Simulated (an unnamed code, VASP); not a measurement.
**One calculation of FeO, two programs**

INCAR

```
SYSTEM = FeO
PREC     = Accurate       ! precision mode
ENCUT    = 700            ! plane-wave cutoff, eV
EDIFF    = 1E-6           ! SCF threshold, eV
ISMEAR   = -1             ! smearing method
SIGMA    = 0.05           ! smearing width, eV
LREAL    = .False.        ! projectors in reciprocal space
LASPH    = .True.         ! aspherical terms in the spheres
NELM     = 200            ! most SCF steps
ALGO     = Normal         ! electronic algorithm
ISIF     = 2              ! what is computed and relaxed
LWAVE    = .False.        ! write WAVECAR
LCHARG   = .False.        ! write CHGCAR
ISPIN    = 2              ! spin polarisation
MAGMOM   = -2.68 0        ! initial moments
LORBIT   = 11             ! projections on sites
LMAXMIX  = 4              ! l up to which the mixer works
GGA      = PE             ! functional
NBANDS   = 22             ! bands
GGA_COMPAT= .False.
```

The input KPOINTS:

```
Automatic mesh
0
Gamma
  11 11 11
  0 0 0
```

File POSCAR:

```
FeO
1.0
    0.0000000000      2.1554001600      2.1554001600
    2.1554001600      0.0000000000      2.1554001600
    2.1554001600      2.1554001600      0.0000000000
Fe O
1 1
Direct
    0.0000000000      0.0000000000      0.0000000000
    0.5000000000      0.5000000000      0.5000000000
```

The input input.yaml:

```yaml
crystal:
  lattice:
    - [0.0, 2.15540016, 2.15540016]
    - [2.15540016, 0.0, 2.15540016]
    - [2.15540016, 2.15540016, 0.0]
  atoms:
    - { symbol: Fe, position: [0.0, 0.0, 0.0], spin: -2.68 }
    - { symbol: O, position: [0.5, 0.5, 0.5] }
hamiltonian:
  xc: pbe
  pseudopotentials: { kind: paw }
magnetization:
  spin_polarized: true
kpoints:
  mp_grid: { grid: [11, 11, 11] }
scf:
  occupations: { method: fermi_dirac, width: 0.05 }
output:
  forces: true
  stress: true
  eigenvalues: true
  write_density: true
  write_potential: true
  elf: true
  volumetric_format: npy
```

Alike in both runs: task single point; functional PBE; k mesh 11 × 11 × 11; occupations fermi-dirac, width 0.05 eV; collinear spin.

|  | VASP | unnamed code |
| --- | --- | --- |
| version | VASP 6.6.1 | unnamed code |
| potentials or method | VASP PAW PBE potentials, release 64 (Fe_sv, O) | unnamed-code PAW |
| plane-wave cutoff (eV) | 700 | 420 |
| valence electrons in the cell | 22 | 22 |

```csv
,VASP,unnamed code,unnamed code less VASP
gap on the k mesh at the Fermi level (eV),none,none,-
pressure (GPa),-1.4,-0.2,+1.14
net moment per atom (μB),2.00,2.00,0.000
size of the moment on the site where the two differ most (μB),3.48,3.45,-0.029
```

Site moments also hang on the region over which each program counts them. A gap of «none» marks a metal or a gap that the smearing closes. The functional is the same, so the differences come from potentials, cutoffs and numerics.

Run times:

- unnamed code: 1.8 s of wall time on 2 threads of an Intel Xeon 6975P-C (Granite Rapids), started by `dft run input.yaml --threads 2 --pin off --max-ram 5632MiB --backend cpu --events-out ev --progress --plain --runs-dir out`.

Each run was timed once on a host shared with other jobs, which can slow it. A time includes anything else that the run computed. The unnamed code was a development build. These times show the scale of the cost.
